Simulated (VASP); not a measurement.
# ZrS (P1) in VASP: further runs

Runs on ZrS. Level: r2SCAN. Tasks: single point.

Everything below comes from runs of VASP 6.6.1. Logs are shortened: lines on timing, memory, paths and dates and some standing lists are left out, and cuts for length are marked.

## 1. The cell of the first run

The typed cell holds 2 atoms: a = 3.655 Å, b = 3.640 Å, c = 3.694 Å, α = 60.42°, β = 60.14°, γ = 59.95°.

## 2. Single point, r2SCAN

Contents of POSCAR:

```
ZrS
1.0
    0.0023080796      2.5902278765      2.5784757875
    2.5712696779      0.0047062676      2.5760775994
    2.6034255351      2.6199855458     -0.0274495897
Zr S
1 1
Direct
   -0.0346920541      0.0104428030     -0.0023085666
    0.5223744442      0.4693739948      0.4883330470
```

Contents of INCAR.step1:

```
SYSTEM = ZrS
ALGO     = Normal         ! electronic algorithm
EDIFF    = 1E-4           ! SCF threshold, eV
ENCUT    = 520            ! plane-wave cutoff, eV
GGA      = PE             ! functional
ISMEAR   = 0              ! smearing method
LASPH    = .True.         ! aspherical terms in the spheres
LCHARG   = .False.        ! write CHGCAR
LREAL    = .False.        ! projectors in reciprocal space
LWAVE    = .True.         ! write WAVECAR
NBANDS   = 16             ! bands
NELM     = 80             ! most SCF steps
PREC     = Accurate       ! precision mode
SIGMA    = 0.1            ! smearing width, eV
```

Contents of INCAR.step2:

```
SYSTEM = ZrS
ALGO     = Normal         ! electronic algorithm
EDIFF    = 1E-6           ! SCF threshold, eV
ENCUT    = 520            ! plane-wave cutoff, eV
ISIF     = 2              ! what is computed and relaxed
ISMEAR   = 0              ! smearing method
ISTART   = 1            
LASPH    = .True.         ! aspherical terms in the spheres
LCHARG   = .False.        ! write CHGCAR
LMIXTAU  = .True.       
LREAL    = .False.        ! projectors in reciprocal space
LWAVE    = .False.        ! write WAVECAR
METAGGA  = R2SCAN         ! meta-GGA
NBANDS   = 16             ! bands
NELM     = 80             ! most SCF steps
PREC     = Accurate       ! precision mode
SIGMA    = 0.1            ! smearing width, eV
```

Contents of KPOINTS:

```
k-points
0
Gamma
  1 1 1
  0 0 0
```

Potentials or basis: VASP PAW PBE potentials, release 64 (Zr_sv, S).

Run with:

```
cat potpaw_PBE.64/Zr_sv/POTCAR potpaw_PBE.64/S/POTCAR > POTCAR
cp INCAR.step1 INCAR
mpirun -np 1 vasp_gam > vasp.out
cp INCAR.step2 INCAR
mpirun -np 1 vasp_gam > vasp.out
```

OUTCAR:

```text
SYSTEM = ZrS
   EDIFF = 1E-6
   ENCUT = 520
   ISIF = 2
   ISMEAR = 0
   ISTART = 1
   LASPH = .True.
   LREAL = .False.
   METAGGA = R2SCAN
   NELM = 80
   PREC = Accurate

 ion  position               nearest neighbor table
   1  0.965  0.010  0.998-   2 2.46   2 2.48   2 2.56   2 2.64   2 2.72   2 2.73
   2  0.522  0.469  0.488-   1 2.46   1 2.48   1 2.56   1 2.64   1 2.72   1 2.73

  Warning from LATTYP: Got some problem with cell dimensions!
  Tried to take original basis but could not verify dimensions!
  LATTYP: Found a triclinic cell.
 ALAT       =     3.6548355867
 B/A-ratio  =     0.9958666290
 C/A-ratio  =     1.0074480859
 COS(alpha) =     0.0018468941
 COS(beta)  =     0.4931320666
 COS(gamma) =     0.5006896055

  Lattice vectors:

 A1 = (  -0.0023080796,  -2.5902278765,  -2.5784757875)
 A2 = (  -2.5712696779,  -0.0047062676,  -2.5760775994)
 A3 = (   2.6011174555,   0.0297576693,  -2.6059253772)

Analysis of symmetry for initial positions (statically):
=====================================================================
 Subroutine PRICEL returns:
 Original cell was already a primitive cell.

 Routine SETGRP: Setting up the symmetry group for a
 triclinic supercell.

 Subroutine GETGRP returns: Found  1 space group operations
 (whereof  1 operations were pure point group operations)
 out of a pool of  2 trial point group operations.

The static configuration has the point symmetry C_1 .

Analysis of symmetry for dynamics (positions and initial velocities):
=====================================================================
 Subroutine PRICEL returns:
 Original cell was already a primitive cell.

 Routine SETGRP: Setting up the symmetry group for a
 triclinic supercell.

 Subroutine GETGRP returns: Found  1 space group operations
 (whereof  1 operations were pure point group operations)
 out of a pool of  2 trial point group operations.

The dynamic configuration has the point symmetry C_1 .

 Subroutine INISYM returns: Found  1 space group operations
 (whereof  1 operations are pure point group operations),
 and found     1 'primitive' translations

----------------------------------------------------------------------------------------

                                     Primitive cell

  volume of cell :      34.8777

  direct lattice vectors                    reciprocal lattice vectors
     0.002308080  2.590227877  2.578475787    -0.193516478  0.194313297  0.192800311
     2.571269678  0.004706268  2.576077599     0.195731494 -0.192470475  0.193172505
     2.603425535  2.619985546 -0.027449590     0.190966936  0.189920933 -0.190957489

  length of vectors
     3.654835587  3.639728795  3.693629957     0.335228645  0.335665485  0.330156166

  position of ions in fractional coordinates (direct lattice)
     0.965307946  0.010442803  0.997691433
     0.522374444  0.469373995  0.488333047

  ion indices of the primitive-cell ions
   primitive index   ion index
                 1           1
                 2           2

----------------------------------------------------------------------------------------

 KPOINTS: k-points

Automatic generation of k-mesh.
 Grid dimensions read from file:
 generate k-points for:    1    1    1

 Generating k-lattice:

  Cartesian coordinates                     Fractional coordinates (reciprocal lattice)
    -0.193516478  0.194313297  0.192800311     1.000000000 -0.000000000 -0.000000000
     0.195731494 -0.192470475  0.193172505    -0.000000000  1.000000000 -0.000000000
     0.190966936  0.189920933 -0.190957489     0.000000000  0.000000000  1.000000000

  Length of vectors
     0.335228645  0.335665485  0.330156166

  Shift w.r.t. Gamma in fractional coordinates (k-lattice)
     0.000000000  0.000000000  0.000000000

 Subroutine IBZKPT returns following result:
 ===========================================

 Found      1 irreducible k-points:

 Following reciprocal coordinates:
            Coordinates               Weight
  0.000000  0.000000  0.000000      1.000000
   k-points           NKPTS =      1   k-points in BZ     NKDIM =      1   number of bands    NBANDS=     16
   number of dos      NEDOS =    301   number of ions     NIONS =      2
   total plane-waves  NPLWV =  21952
   dimension x,y,z NGX =    28 NGY =   28 NGZ =   28
   dimension x,y,z NGXF=    56 NGYF=   56 NGZF=   56
   ions per type =               1   1
   NGX,Y,Z   is equivalent  to a cutoff of  12.74, 12.79, 12.60 a.u.
   NGXF,Y,Z  is equivalent  to a cutoff of  25.47, 25.58, 25.20 a.u.
 SYSTEM =  ZrS
   PREC   = accura    normal or accurate (medium, high low for compatibility)
   ISTART =      1    job   : 0-new  1-cont  2-samecut
   ICHARG =      0    charge: 1-file 2-atom 10-const
   ISPIN  =      1    spin polarized calculation?
   LNONCOLLINEAR =      F non collinear calculations
   LSORBIT =      F    spin-orbit coupling
   LASPH  =      T    aspherical Exc in radial PAW
   ENCUT  =  520.0 eV  38.22 Ry    6.18 a.u.   6.80  6.77  6.87*2*pi/ulx,y,z
   NELM   =     80;   NELMIN=  2; NELMDL=  0     # of ELM steps
   EDIFF  = 0.1E-05   stopping-criterion for ELM
   LREAL  =      F    real-space projection
   EDIFFG = 0.1E-04   stopping-criterion for IOM
   NSW    =      0    number of steps for IOM
   IBRION =     -1    ionic relax: 0-MD 1-quasi-New 2-CG
   NFREE  =      0    steps in history (QN), initial steepest desc. (CG)
   ISIF   =      2    stress and relaxation
   ISYM   =      2    0-nonsym 1-usesym 2-fastsym
   POTIM  = 0.5000    time-step for ionic-motion
   TEBEG  =    0.0;   TEEND  =   0.0 temperature during run
   PSTRESS=    0.0 pullay stress
   NELECT =      18.0000    total number of electrons
   NUPDOWN=      -1.0000    fix difference up-down
   EMIN   =  10.00;   EMAX   =-10.00  energy-range for DOS
   EFERMI =   0.00;   METHOD = LEGACY
   ISMEAR =     0;   SIGMA  =   0.10  broadening in eV -4-tet -1-fermi 0-gaus
   EFERMI_NEDOS =   21; number of points for ismear=-14 and -15
   IALGO  =     38    algorithm
   IMIX   =      4    mixing-type and parameters
     AMIX     =   0.40;   BMIX     =  1.00
     AMIX_MAG =   1.60;   BMIX_MAG =  1.00
  volume/ion in A,a.u.               =      17.44       117.68
  Fermi-wavevector in a.u.,A,eV,Ry     =   1.313156  2.481505 23.461590  1.724378
  Thomas-Fermi vector in A             =   2.443498
   LORBIT       =      0    0 simple, 1 ext, 2 COOP (PROOUT), +10 PAW based schemes
   METAGGA = R2SCAN    functional components
   LHFCALC =     F    Hartree Fock is set to
   AEXX    =    0.0000 exact exchange contribution
   IVDW    =     0    specifies the selected vdW correction
   LEPSILON=     F    determine dielectric tensor
   LRPA    =     F    only Hartree local field effects (RPA)
 non-spin polarized calculation
 Gauss-broadening in eV      SIGMA  =   0.10
  energy-cutoff  :      520.00
  volume of cell :       34.88
 maximum number of plane-waves:       471
 NGX is ok and might be reduce to    28
   NGX = 13   NGY = 13   NGZ = 13

 number of electron      17.9999999 magnetization

 Free energy of the ion-electron system (eV)
  ---------------------------------------------------
  ext. energy  EPLUGINS =         0.00000000
  ---------------------------------------------------
  free energy    TOTEN  =       -22.23026642 eV

  energy without entropy =      -22.21802379  energy(sigma->0) =      -22.22414510

 E-fermi :   9.8908     XC(G=0): -11.7503

 val. band max:        9.7418155279   @ k =   0.0000   0.0000   0.0000
 cond. band min:      10.0398778147   @ k =   0.0000   0.0000   0.0000
 fundamental gap:      0.2980622868
 Fermi energy:         9.8908466704

 k-point     1 :       0.0000    0.0000    0.0000
  band No.  band energies     occupation
      1     -40.4837      2.00000
      2     -18.1678      2.00000
      3     -17.7529      2.00000
      4     -17.3522      2.00000
      5      -4.3761      2.00000
      6       8.2878      2.00000
[... 8 lines left out ...]
     15      19.0656      0.00000
     16      24.5673      0.00000

------------------------ aborting loop because EDIFF is reached ----------------------------------------

  FORCE on cell =-STRESS in cart. coord.  units (eV):
  Direction    XX          YY          ZZ          XY          YZ          ZX
  --------------------------------------------------------------------------------------
  -------------------------------------------------------------------------------------
  Total       14.9906682     15.9922081      6.9892321      4.9756703     -3.2434821     -4.3785763
  in kB      688.6259363    734.6336497    321.0641721    228.5672395   -148.9957522   -201.1385457
  external PRESSURE =     581.4412527 kB  Pullay stress =       0.0000000 kB

 VOLUME and BASIS-vectors are now :
 -----------------------------------------------------------------------------
  energy-cutoff  :      520.00
  volume of cell :       34.88
      direct lattice vectors                 reciprocal lattice vectors
     0.002308080  2.590227877  2.578475787    -0.193516478  0.194313297  0.192800311
     2.571269678  0.004706268  2.576077599     0.195731494 -0.192470475  0.193172505
     2.603425535  2.619985546 -0.027449590     0.190966936  0.189920933 -0.190957489

 POSITION                                       TOTAL-FORCE (eV/Angst)
 -----------------------------------------------------------------------------------
      2.62649      5.11435      2.48854        10.339139    -11.031856     -2.410911
      2.47943      2.63470      2.54267       -10.339139     11.031856      2.410911
 -----------------------------------------------------------------------------------
    total drift:                                0.000655      0.000095      0.000128

  FREE ENERGIE OF THE ION-ELECTRON SYSTEM (eV)
  ---------------------------------------------------
  free  energy   TOTEN  =       -22.2302664188 eV

  energy  without entropy=      -22.2180237862  energy(sigma->0) =      -22.22414510
```

Wall time 13 s (1 thread of Intel Xeon Platinum 8375C at 2.90GHz (Ice Lake), shared host); peak memory 0.15 GiB.

Results:

* Free energy: -22.2303 eV
* Pressure: 58.1 GPa
* Largest force: 15.311 eV/Å
* Band gap on the k mesh: 0.30 eV

Forces on the atoms (eV/Å):
```
Zr   10.339 -11.032  -2.411
S   -10.339  11.032   2.411
```

Levels at points of the mesh, in eV from the valence-band top:
```
           k point  band 5  band 6  band 7  band 8  band 9  band 10  band 11  band 12  band 13  band 14
(0.00, 0.00, 0.00)  -14.12   -1.45   -1.42   -1.25    0.00     0.30     0.57     1.33     1.59     4.88
```

Caveat: the k points lie up to 2.11 Å⁻¹ apart; the PAW data sets were made with another functional, which shifts forces and pressure a little. A k mesh can miss the band edges.

## 3. Single point, r2SCAN

POSCAR is that of step 2.

Contents of INCAR.step1:

```
SYSTEM = ZrS
  PREC = Accurate
  ENCUT = 520
  ISMEAR = 0
  SIGMA = 0.1
  LREAL = .FALSE.
  LASPH = .TRUE.
  NELM = 60
  NBANDS = 16
  GGA = PE
  ALGO = Normal
  EDIFF = 1E-4
  LWAVE = .TRUE.
  LCHARG = .FALSE.
```

Contents of INCAR.step2:

```
SYSTEM = ZrS
  PREC = Accurate
  ENCUT = 520
  EDIFF = 1E-6
  ISMEAR = 0
  SIGMA = 0.1
  LREAL = .FALSE.
  LASPH = .TRUE.
  NELM = 60
  ALGO = Normal
  ISIF = 2
  LWAVE = .FALSE.
  LCHARG = .FALSE.
  METAGGA = R2SCAN
  LMIXTAU = .TRUE.
  NBANDS = 16
  ISTART = 1
```

Contents of KPOINTS:

```
Automatic mesh
0
G
  2 2 2
  0 0 0
```

Potentials or basis: VASP PAW PBE potentials, release 64 (Zr_sv, S).

Run with:

```
cat potpaw_PBE.64/Zr_sv/POTCAR potpaw_PBE.64/S/POTCAR > POTCAR
cp INCAR.step1 INCAR
mpirun -np 1 vasp_std > vasp.out
cp INCAR.step2 INCAR
mpirun -np 1 vasp_std > vasp.out
```

OUTCAR:

```text
SYSTEM = ZrS
   PREC = Accurate
   ENCUT = 520
   EDIFF = 1E-6
   ISMEAR = 0
   LREAL = .FALSE.
   LASPH = .TRUE.
   NELM = 60
   ISIF = 2
   METAGGA = R2SCAN
   ISTART = 1

 ion  position               nearest neighbor table
   1  0.965  0.010  0.998-   2 2.46   2 2.48   2 2.56   2 2.64   2 2.72   2 2.73
   2  0.522  0.469  0.488-   1 2.46   1 2.48   1 2.56   1 2.64   1 2.72   1 2.73

  Warning from LATTYP: Got some problem with cell dimensions!
  Tried to take original basis but could not verify dimensions!
  LATTYP: Found a triclinic cell.
 ALAT       =     3.6548355867
 B/A-ratio  =     0.9958666290
 C/A-ratio  =     1.0074480859
 COS(alpha) =     0.0018468941
 COS(beta)  =     0.4931320666
 COS(gamma) =     0.5006896055

  Lattice vectors:

 A1 = (  -0.0023080796,  -2.5902278765,  -2.5784757875)
 A2 = (  -2.5712696779,  -0.0047062676,  -2.5760775994)
 A3 = (   2.6011174555,   0.0297576693,  -2.6059253772)

Analysis of symmetry for initial positions (statically):
=====================================================================
 Subroutine PRICEL returns:
 Original cell was already a primitive cell.

[... 152 lines left out ...]

 E-fermi :  11.5012     XC(G=0): -12.1017

 val. band max:       11.0224139573   @ k =   0.0000   0.0000   0.0000
 cond. band min:      11.9638016287   @ k =   0.5000   0.0000   0.5000
 fundamental gap:      0.9413876714
 Fermi energy:        11.5012193954

 k-point     1 :       0.0000    0.0000    0.0000
  band No.  band energies     occupation
      1     -40.4606      2.00000
      2     -17.7725      2.00000
      3     -17.7427      2.00000
      4     -17.7296      2.00000
      5      -5.3388      2.00000
      6       7.2461      2.00000
[... 129 lines left out ...]
      3     -17.7870      2.00000
      4     -17.7796      2.00000
      5      -3.5952      2.00000
      6       2.8500      2.00000
[... 8 lines left out ...]
     15      18.4461      0.00000
     16      18.7289      0.00000

------------------------ aborting loop because EDIFF is reached ----------------------------------------

  FORCE on cell =-STRESS in cart. coord.  units (eV):
  Direction    XX          YY          ZZ          XY          YZ          ZX
  --------------------------------------------------------------------------------------
  -------------------------------------------------------------------------------------
  Total        1.5366395      1.0845841      0.8264496     -0.0776350      0.1608242      0.3435346
  in kB       70.5885686     49.8225137     37.9645936     -3.5663173      7.3877757     15.7809404
  external PRESSURE =      52.7918920 kB  Pullay stress =       0.0000000 kB

 VOLUME and BASIS-vectors are now :
 -----------------------------------------------------------------------------
  energy-cutoff  :      520.00
  volume of cell :       34.88
      direct lattice vectors                 reciprocal lattice vectors
     0.002308080  2.590227877  2.578475787    -0.193516478  0.194313297  0.192800311
     2.571269678  0.004706268  2.576077599     0.195731494 -0.192470475  0.193172505
     2.603425535  2.619985546 -0.027449590     0.190966936  0.189920933 -0.190957489

 POSITION                                       TOTAL-FORCE (eV/Angst)
 -----------------------------------------------------------------------------------
      2.62649      5.11435      2.48854        -3.228943      2.965278      0.996055
      2.47943      2.63470      2.54267         3.228943     -2.965278     -0.996055
 -----------------------------------------------------------------------------------
    total drift:                                0.000135      0.000148      0.000071

  FREE ENERGIE OF THE ION-ELECTRON SYSTEM (eV)
  ---------------------------------------------------
  free  energy   TOTEN  =       -34.0887066649 eV

  energy  without entropy=      -34.0887066649  energy(sigma->0) =      -34.08870666
```

Run time: 22 s. Hardware: 1 thread of Intel Xeon Platinum 8375C at 2.90GHz (Ice Lake), shared host; peak memory 0.16 GiB.

What came out:

```
Free energy            : -34.0887 eV
Pressure               : 5.3 GPa
Largest force          : 4.496 eV/Å
Band gap on the k mesh : zero (band 9 reaches 12.82 eV, above the bottom of band 10 at 10.13 eV)
```

Forces in eV/Å, atoms in the order of the input:
```
Zr  -3.229  2.965  0.996
S    3.229 -2.965 -0.996
```

Stress tensor (GPa, compression positive):
```
 7.06 -0.36  1.58
-0.36  4.98  0.74
 1.58  0.74  3.80
```

Levels at points of the mesh, in eV from the Fermi level:
| k point | band 4 | band 5 | band 6 | band 7 | band 8 | band 9 | band 10 | band 11 | band 12 | band 13 |
| --- | --- | --- | --- | --- | --- | --- | --- | --- | --- | --- |
| (0.00, 0.00, 0.00) | -29.23 | -16.84 | -4.26 | -4.19 | -4.13 | -1.71 | -1.37 | -1.10 | -0.63 | -0.48 |
| (0.50, 0.00, 0.00) | -29.27 | -15.12 | -8.64 | -6.71 | -6.56 | 1.32 | 1.49 | 1.86 | 2.28 | 5.55 |
| (0.00, 0.50, 0.00) | -29.27 | -15.10 | -8.65 | -6.67 | -6.50 | 1.24 | 1.46 | 1.89 | 2.13 | 5.37 |
| (0.50, 0.50, 0.00) | -29.37 | -15.92 | -6.78 | -5.35 | -5.04 | -3.16 | 0.52 | 2.38 | 2.43 | 3.17 |
| (0.00, 0.00, 0.50) | -29.27 | -15.14 | -8.66 | -6.45 | -6.35 | 1.20 | 1.28 | 1.77 | 2.04 | 5.21 |
| (0.50, 0.00, 0.50) | -29.36 | -15.92 | -6.78 | -5.24 | -4.88 | -3.39 | 0.46 | 2.33 | 2.40 | 3.00 |
| (0.00, 0.50, 0.50) | -29.36 | -15.91 | -6.73 | -5.19 | -4.96 | -3.41 | 0.49 | 2.31 | 2.42 | 2.97 |
| (0.50, 0.50, 0.50) | -29.28 | -15.10 | -8.65 | -6.61 | -6.40 | 1.18 | 1.34 | 1.92 | 2.00 | 5.13 |

Caveat: the k points lie up to 1.05 Å⁻¹ apart; the PAW data sets were made with another functional, which shifts forces and pressure a little.

(Part 1 of 3 ends here.)
